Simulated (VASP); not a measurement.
# Co (Fd-3m) in VASP: a series of runs

Co is run at these levels: RPBE; tasks: relaxation of cell and atoms, single point.

Program: VASP 6.6.1. These are calculated values, not measurements. Logs are shortened: lines on timing, memory, paths and dates and some standing lists are left out, and cuts for length are marked.

### Step 1. The cell of the first run

It takes space group Fd-3m (No. 227, cubic). The conventional cell has a = 4.927 Å, b = 4.927 Å, c = 4.927 Å, α = 90.00°, β = 90.00°, γ = 90.00°. Co (site symmetry -43m) has 4 Co at 2.13 Å within 2.8 Å.

This isn't the form of Co at room conditions, which is hcp.

### Step 2. Relaxation of cell and atoms, RPBE, collinear spin, ferromagnetic start

File INCAR:

```
ALGO = Normal
EDIFF = 1E-6
EDIFFG = -0.01
ENCUT = 600
GGA = RP
IBRION = 2
ISIF = 3
ISMEAR = -1
ISPIN = 2
LASPH = T
LCHARG = F
LMAXMIX = 4
LORBIT = 11
LREAL = F
LWAVE = F
MAGMOM = 1.7 1.7
NELM = 150
NSW = 80
PREC = Accurate
SIGMA = 0.05
```

File KPOINTS:

```
k-points
0
Gamma
  11 11 11
```

File POSCAR:

```
Co
1.0
    0.0000000000      2.4634331982      2.4634331982
    2.4634331982      0.0000000000      2.4634331982
    2.4634331982      2.4634331982      0.0000000000
Co
2
Direct
    0.1250000000      0.1250000000      0.1250000000
    0.8750000000      0.8750000000      0.8750000000
```

Potentials or basis: VASP PAW PBE potentials, release 64 (Co).

Launch:

```
$ cat potpaw_PBE.64/Co/POTCAR > POTCAR
$ mpirun -np 1 vasp_std > vasp.out
```

OUTCAR:

```text
EDIFF = 1E-6
   EDIFFG = -0.01
   ENCUT = 600
   GGA = RP
   IBRION = 2
   ISIF = 3
   ISMEAR = -1
   ISPIN = 2
   LASPH = T
   LORBIT = 11
   LREAL = F
   NELM = 150
   NSW = 80
   PREC = Accurate

 ion  position               nearest neighbor table
   1  0.125  0.125  0.125-   2 2.13   2 2.13   2 2.13   2 2.13
   2  0.875  0.875  0.875-   1 2.13   1 2.13   1 2.13   1 2.13

  LATTYP: Found a face centered cubic cell.
 ALAT       =     4.9268663964

  Lattice vectors:

 A1 = (   0.0000000000,   2.4634331982,   2.4634331982)
 A2 = (   2.4634331982,   0.0000000000,   2.4634331982)
 A3 = (   2.4634331982,   2.4634331982,   0.0000000000)

Analysis of symmetry for initial positions (statically):
=====================================================================
 Subroutine PRICEL returns:
 Original cell was already a primitive cell.

 Routine SETGRP: Setting up the symmetry group for a
 face centered cubic supercell.

 Subroutine GETGRP returns: Found 48 space group operations
 (whereof 12 operations were pure point group operations)
 out of a pool of 48 trial point group operations.

The static configuration has the point symmetry D_3d.
 The point group associated with its full space group is O_h .

Analysis of symmetry for dynamics (positions and initial velocities):
=====================================================================
 Subroutine PRICEL returns:
 Original cell was already a primitive cell.

 Routine SETGRP: Setting up the symmetry group for a
 face centered cubic supercell.

 Subroutine GETGRP returns: Found 48 space group operations
 (whereof 12 operations were pure point group operations)
 out of a pool of 48 trial point group operations.

The dynamic configuration has the point symmetry D_3d.
 The point group associated with its full space group is O_h .

Analysis of structural, dynamic, and magnetic symmetry:
=====================================================================
 Subroutine PRICEL returns:
 Original cell was already a primitive cell.

 Routine SETGRP: Setting up the symmetry group for a
 face centered cubic supercell.

 Subroutine GETGRP returns: Found 48 space group operations
 (whereof 12 operations were pure point group operations)
 out of a pool of 48 trial point group operations.

The overall configuration has the point symmetry D_3d.
 The point group associated with its full space group is O_h .

 Subroutine INISYM returns: Found 48 space group operations
 (whereof 12 operations are pure point group operations),
 and found     1 'primitive' translations

----------------------------------------------------------------------------------------

                                     Primitive cell

  volume of cell :      29.8987

  direct lattice vectors                    reciprocal lattice vectors
     0.000000000  2.463433198  2.463433198    -0.202968767  0.202968767  0.202968767
     2.463433198  0.000000000  2.463433198     0.202968767 -0.202968767  0.202968767
     2.463433198  2.463433198  0.000000000     0.202968767  0.202968767 -0.202968767

  length of vectors
     3.483820639  3.483820639  3.483820639     0.351552218  0.351552218  0.351552218

  position of ions in fractional coordinates (direct lattice)
     0.125000000  0.125000000  0.125000000
     0.875000000  0.875000000  0.875000000

  ion indices of the primitive-cell ions
   primitive index   ion index
                 1           1
                 2           2

----------------------------------------------------------------------------------------

 KPOINTS: k-points

Automatic generation of k-mesh.
 Grid dimensions read from file:
 generate k-points for:   11   11   11

 Generating k-lattice:

  Cartesian coordinates                     Fractional coordinates (reciprocal lattice)
    -0.018451706  0.018451706  0.018451706     0.090909091  0.000000000  0.000000000
     0.018451706 -0.018451706  0.018451706     0.000000000  0.090909091  0.000000000
     0.018451706  0.018451706 -0.018451706     0.000000000  0.000000000  0.090909091

  Length of vectors
     0.031959293  0.031959293  0.031959293

  Shift w.r.t. Gamma in fractional coordinates (k-lattice)
     0.000000000  0.000000000  0.000000000

 Subroutine IBZKPT returns following result:
 ===========================================

 Found     56 irreducible k-points:

 Following reciprocal coordinates:
            Coordinates               Weight
  0.000000  0.000000  0.000000      1.000000
  0.090909  0.000000  0.000000      8.000000
  0.181818  0.000000  0.000000      8.000000
  0.272727  0.000000  0.000000      8.000000
  0.363636  0.000000  0.000000      8.000000
  0.454545  0.000000  0.000000      8.000000
[... 16 lines left out ...]
 -0.272727  0.181818  0.000000     24.000000
 -0.181818  0.181818  0.000000     12.000000
 [... further k-points ...]
   k-points           NKPTS =     56   k-points in BZ     NKDIM =     56   number of bands    NBANDS=     15
   number of dos      NEDOS =    301   number of ions     NIONS =      2
   total plane-waves  NPLWV =  21952
   dimension x,y,z NGX =    28 NGY =   28 NGZ =   28
   dimension x,y,z NGXF=    56 NGYF=   56 NGZF=   56
   ions per type =               2
   NGX,Y,Z   is equivalent  to a cutoff of  13.36, 13.36, 13.36 a.u.
   NGXF,Y,Z  is equivalent  to a cutoff of  26.72, 26.72, 26.72 a.u.
 SYSTEM =  unknown system
   PREC   = accura    normal or accurate (medium, high low for compatibility)
   ISTART =      0    job   : 0-new  1-cont  2-samecut
   ICHARG =      2    charge: 1-file 2-atom 10-const
   ISPIN  =      2    spin polarized calculation?
   LNONCOLLINEAR =      F non collinear calculations
   LSORBIT =      F    spin-orbit coupling
   LASPH  =      T    aspherical Exc in radial PAW
   ENCUT  =  600.0 eV  44.10 Ry    6.64 a.u.   6.96  6.96  6.96*2*pi/ulx,y,z
   NELM   =    150;   NELMIN=  2; NELMDL= -5     # of ELM steps
   EDIFF  = 0.1E-05   stopping-criterion for ELM
   LREAL  =      F    real-space projection
   EDIFFG = -.1E-01   stopping-criterion for IOM
   NSW    =     80    number of steps for IOM
   IBRION =      2    ionic relax: 0-MD 1-quasi-New 2-CG
   NFREE  =      1    steps in history (QN), initial steepest desc. (CG)
   ISIF   =      3    stress and relaxation
   ISYM   =      2    0-nonsym 1-usesym 2-fastsym
   POTIM  = 0.5000    time-step for ionic-motion
   TEBEG  =    0.0;   TEEND  =   0.0 temperature during run
   PSTRESS=    0.0 pullay stress
   NELECT =      18.0000    total number of electrons
   NUPDOWN=      -1.0000    fix difference up-down
   EMIN   =  10.00;   EMAX   =-10.00  energy-range for DOS
   EFERMI =   0.00;   METHOD = LEGACY
   ISMEAR =    -1;   SIGMA  =   0.05  broadening in eV -4-tet -1-fermi 0-gaus
   EFERMI_NEDOS =   21; number of points for ismear=-14 and -15
   IALGO  =     38    algorithm
   IMIX   =      4    mixing-type and parameters
     AMIX     =   0.40;   BMIX     =  1.00
     AMIX_MAG =   1.60;   BMIX_MAG =  1.00
  volume/ion in A,a.u.               =      14.95       100.88
  Fermi-wavevector in a.u.,A,eV,Ry     =   1.382340  2.612244 25.998882  1.910864
  Thomas-Fermi vector in A             =   2.507040
   LORBIT       =     11    0 simple, 1 ext, 2 COOP (PROOUT), +10 PAW based schemes
   GGA     = RP    functional components
   LHFCALC =     F    Hartree Fock is set to
   AEXX    =    0.0000 exact exchange contribution
   IVDW    =     0    specifies the selected vdW correction
   LEPSILON=     F    determine dielectric tensor
   LRPA    =     F    only Hartree local field effects (RPA)
 conjugate gradient relaxation of ions
 spin polarized calculation
  energy-cutoff  :      600.00
  volume of cell :       29.90
 maximum number of plane-waves:      1010
   NGX = 13   NGY = 13   NGZ = 13

--------------------------------------- Ionic step        1  -------------------------------------------

 number of electron      17.9999993 magnetization       1.6688343

 Free energy of the ion-electron system (eV)
  ---------------------------------------------------
  ext. energy  EPLUGINS =         0.00000000
  ---------------------------------------------------
  free energy    TOTEN  =       -10.40184432 eV

  energy without entropy =      -10.35897871  energy(sigma->0) =      -10.38041152

------------------------ aborting loop because EDIFF is reached ----------------------------------------

  FORCE on cell =-STRESS in cart. coord.  units (eV):
  Direction    XX          YY          ZZ          XY          YZ          ZX
  --------------------------------------------------------------------------------------
  -------------------------------------------------------------------------------------
  Total        1.0175091      1.0175091      1.0175091     -0.0000000     -0.0000000      0.0000000
  in kB       54.5251037     54.5251037     54.5251037     -0.0000000     -0.0000000      0.0000000
  external PRESSURE =      54.5251037 kB  Pullay stress =       0.0000000 kB
[... 57 lines left out ...]
  energy  without entropy=      -10.5619191116  energy(sigma->0) =      -10.57031207

--------------------------------------- Ionic step        3  -------------------------------------------

 number of electron      17.9999981 magnetization       3.6156888

 E-fermi :   3.8257     XC(G=0):  -9.8029

 val. band max:        3.8238997346   @ k =  -0.1818   0.0909   0.0000
 cond. band min:       3.8332720035   @ k =  -0.3636   0.3636   0.1818
 fundamental gap:      0.0093722688
 Fermi energy:         3.8257246271

 spin component 1

 k-point     1 :       0.0000    0.0000    0.0000
  band No.  band energies     occupation
      1      -1.8234      1.00000
      2       0.7671      1.00000
      3       0.7671      1.00000
      4       0.9087      1.00000
      5       0.9087      1.00000
      6       0.9087      1.00000
      7       2.1186      1.00000
      8       2.1186      1.00000
      9       2.1186      1.00000
     10       2.7493      1.00000
     11       2.7493      1.00000
     12      14.1900      0.00000
     13      14.1900      0.00000
     14      14.1900      0.00000
     15      14.8148      0.00000
[... 919 lines left out ...]
  energy  without entropy=      -10.5823895012  energy(sigma->0) =      -10.59095225

--------------------------------------- Ionic step        5  -------------------------------------------

 number of electron      17.9999986 magnetization       3.4852221

 Free energy of the ion-electron system (eV)
  ---------------------------------------------------
  ext. energy  EPLUGINS =         0.00000000
  ---------------------------------------------------
  free energy    TOTEN  =       -10.60055687 eV

  energy without entropy =      -10.58333771  energy(sigma->0) =      -10.59194729

 E-fermi :   5.1744     XC(G=0): -10.5796

 val. band max:        5.1677638380   @ k =  -0.4545   0.3636   0.0909
 cond. band min:       5.2063169118   @ k =   0.0909   0.0000   0.0000
 fundamental gap:      0.0385530738
 Fermi energy:         5.1744452834

 spin component 1

 k-point     1 :       0.0000    0.0000    0.0000
  band No.  band energies     occupation
      1      -1.1145      1.00000
      2       1.8375      1.00000
      3       1.8375      1.00000
      4       2.0428      1.00000
      5       2.0428      1.00000
      6       2.0428      1.00000
      7       3.5319      1.00000
      8       3.5319      1.00000
      9       3.5319      1.00000
     10       4.4008      1.00000
     11       4.4008      1.00000
     12      17.0626      0.00000
     13      17.0626      0.00000
     14      17.0626      0.00000
     15      17.4838      0.00000
[... 879 lines left out ...]
  FREE ENERGIE OF THE ION-ELECTRON SYSTEM (eV)
  ---------------------------------------------------
  free  energy   TOTEN  =       -10.6005568739 eV

  energy  without entropy=      -10.5833377136  energy(sigma->0) =      -10.59194729

 reached required accuracy - stopping structural energy minimisation

 total charge

# of ion       s       p       d       tot
------------------------------------------
    1        0.524   0.332   7.296   8.152
    2        0.524   0.332   7.296   8.152
--------------------------------------------------
tot          1.048   0.664  14.593  16.304

 magnetization (x)

# of ion       s       p       d       tot
------------------------------------------
    1       -0.031  -0.018   1.796   1.747
    2       -0.031  -0.018   1.796   1.747
--------------------------------------------------
tot         -0.061  -0.037   3.591   3.493
```

Wall time 3.2 min (1 thread of AMD EPYC 9R14 (Zen 4), shared host); peak memory 0.17 GiB.

Results:

```
Free energy                                           : -10.6006 eV
Relaxed volume                                        : 16.87 Å³/atom
Relaxed cell                                          : a = 3.627 Å, b = 3.627 Å, c = 3.627 Å, α = 60.00°, β = 60.00°, γ = 60.00°
Space group after relaxing (to 0.1 Å)                 : Fd-3m (No. 227)
Energy gained by relaxing                             : 99.4 meV/atom
Ionic steps                                           : 5
Pressure after relaxing                               : 0.0 GPa
Net moment                                            : 3.49 μB per cell
Site moments                                          : Co +1.75 μB
Valence electrons inside the program's atomic spheres : Co 8.15
```

Step by step:
```tsv
step	energy change (eV)	largest force (eV/Å)	pressure (GPa)	volume (Å³)
1	0.0000	0.0000	5.45	29.90
2	-0.1769	0.0000	4.55	32.15
3	0.0100	0.0000	-9.77	39.60
4	-0.1977	0.0000	-0.96	34.10
5	-0.1987	0.0000	0.04	33.74
```

Final structure:
```yaml
crystal:
  lattice:
    - [0.00000, 2.56462, 2.56462]
    - [2.56462, 0.00000, 2.56462]
    - [2.56462, 2.56462, 0.00000]
  atoms:
    - { symbol: Co, position: [0.12500, 0.12500, 0.12500] }
    - { symbol: Co, position: [0.87500, 0.87500, 0.87500] }
```

Caveat: the PAW data sets were made with another functional, which shifts forces and pressure a little.

### Step 3. Single point, RPBE, collinear spin, ferromagnetic start

This run uses another cell than the first one, of 16.97 Å³/atom.

File INCAR:

```
SYSTEM = Co
ALGO = Normal
EDIFF = 1E-6
ENCUT = 520
GGA = RP
ISIF = 2
ISMEAR = -1
ISPIN = 2
LASPH = .True.
LCHARG = .False.
LMAXMIX = 4
LORBIT = 11
LREAL = .False.
LWAVE = .False.
MAGMOM = 1.791 1.791
NBANDS = 20
NELM = 150
PREC = Accurate
SIGMA = 0.05
```

File KPOINTS:

```
k-points
0
Gamma
  17 17 17
  0 0 0
```

File POSCAR:

```
Co
1.0
    0.0000000000      2.5695272909      2.5695272909
    2.5695272909      0.0000000000      2.5695272909
    2.5695272909      2.5695272909      0.0000000000
Co
2
Direct
    0.1250000000      0.1250000000      0.1250000000
    0.8750000000      0.8750000000      0.8750000000
```

Potentials or basis: VASP PAW PBE potentials, release 64 (Co).

Launch:

```
$ cat potpaw_PBE.64/Co/POTCAR > POTCAR
$ mpirun -np 1 vasp_std > vasp.out
```

It took 2.7 min on 1 thread of AMD EPYC 9R14 (Zen 4), shared host; peak memory 0.25 GiB.

The run converged. Its results:

```yaml
Free_energy: -10.6039 eV
Pressure: -0.5 GPa
Net_moment: 3.49 μB per cell
Site_moments: Co +1.75 μB
Valence_electrons_inside_the_program's_atomic_spheres: Co 8.14
```

Levels at points of the mesh, in eV from the Fermi level:
Spin up:
```csv
k point,band 8,band 9,band 10,band 11,band 12,band 13,band 14,band 15
"(0.00, 0.00, 0.00)",-1.64,-1.64,-0.79,-0.79,11.83,11.83,11.83,12.26
```
Spin down:
```
           k point  band 3  band 4  band 5  band 6  band 7  band 8  band 9  band 10  band 11  band 12
(0.00, 0.00, 0.00)   -1.64   -1.64   -1.58   -1.58    0.04    0.04    0.04     1.39     1.39    12.23
```

Caveat: the PAW data sets were made with another functional, which shifts forces and pressure a little.
